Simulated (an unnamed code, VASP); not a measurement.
**KCr: VASP beside the unnamed code**

The input INCAR:

```
SYSTEM = KCr
  PREC = Accurate
  ENCUT = 500
  EDIFF = 1E-6
  ISMEAR = -5
  SIGMA = 0.1
  LREAL = .FALSE.
  LASPH = .TRUE.
  NELM = 120
  ALGO = Normal
  ISIF = 2
  LWAVE = .FALSE.
  LCHARG = .TRUE.
  GGA = PE
  LELF = .TRUE.
  LVHAR = .TRUE.
  NBANDS = 18
  GGA_COMPAT = .FALSE.
```

File KPOINTS:

```
Automatic mesh
0
G
  5 5 5
  0 0 0
```

POSCAR

```
KCr
1.0
    3.6669010000      0.0000000000      0.0000000000
    0.0000000000      3.6669010000      0.0000000000
    0.0000000000      0.0000000000      3.6669010000
Cr K
1 1
Direct
    0.0000000000      0.0000000000      0.0000000000
    0.5000000000      0.5000000000      0.5000000000
```

Input for the unnamed code:

```yaml
crystal:
  lattice:
    - [3.666901, 0.0, 0.0]
    - [0.0, 3.666901, 0.0]
    - [0.0, 0.0, 3.666901]
  atoms:
    - { symbol: Cr, position: [0.0, 0.0, 0.0] }
    - { symbol: K, position: [0.5, 0.5, 0.5] }
  symmetry: { tolerance: 0.0003 }
kpoints:
  mp_grid: { grid: [5, 5, 5], shift: [0, 0, 0] }
magnetization:
  spin_polarized: false
scf:
  occupations: { method: tetrahedron }
  eigensolver: { kind: davidson }
hamiltonian:
  pseudopotentials: { kind: paw }
  xc: pbe
basis:
  ecutwfc: 420
output:
  forces: true
  stress: true
  eigenvalues: true
```

Alike in both runs: task single point; functional PBE; k mesh 5 × 5 × 5; occupations tetrahedron; no spin polarisation.

```csv
,VASP,unnamed code
version,VASP 6.6.1,unnamed code
potentials or method,"VASP PAW PBE potentials, release 64 (Cr_pv, K_sv), cutoff 500 eV",PAW plane waves
valence electrons in the cell,21,23
```

```tsv
	VASP	unnamed code	unnamed code less VASP
gap on the k mesh at the Fermi level (eV)	none	none	-
pressure (GPa)	2.0	2.0	-0.03
```

A gap of «none» marks a metal or a gap that the smearing closes. With one functional, cell and mesh, what is left measures potentials, basis and numerics. VASP's potentials hold 21 valence electrons a cell and the unnamed code's 23, so a difference there can come from the potentials and not from the codes. The unnamed code's warnings: band table not solved further, tetrahedron derivatives may miss energy slope.

How long it took:

|  | VASP | unnamed code |
| --- | --- | --- |
| wall time | not given | 0.71 s |
| run on | 1 core | 1 thread |
| processor | Intel Xeon 6975P-C (Granite Rapids) | Arm Neoverse V2 |
| launch command | `mpirun -np 1 vasp_std > vasp.out` | `dft run input.yaml --threads 1 --pin off --max-ram 2560MiB --backend cpu --events-out ev --progress --plain --runs-dir out` |

Each run was timed once on a host shared with other jobs, which can slow it. A time includes anything else that the run computed. The unnamed code was a development build. These times show the scale of the cost.
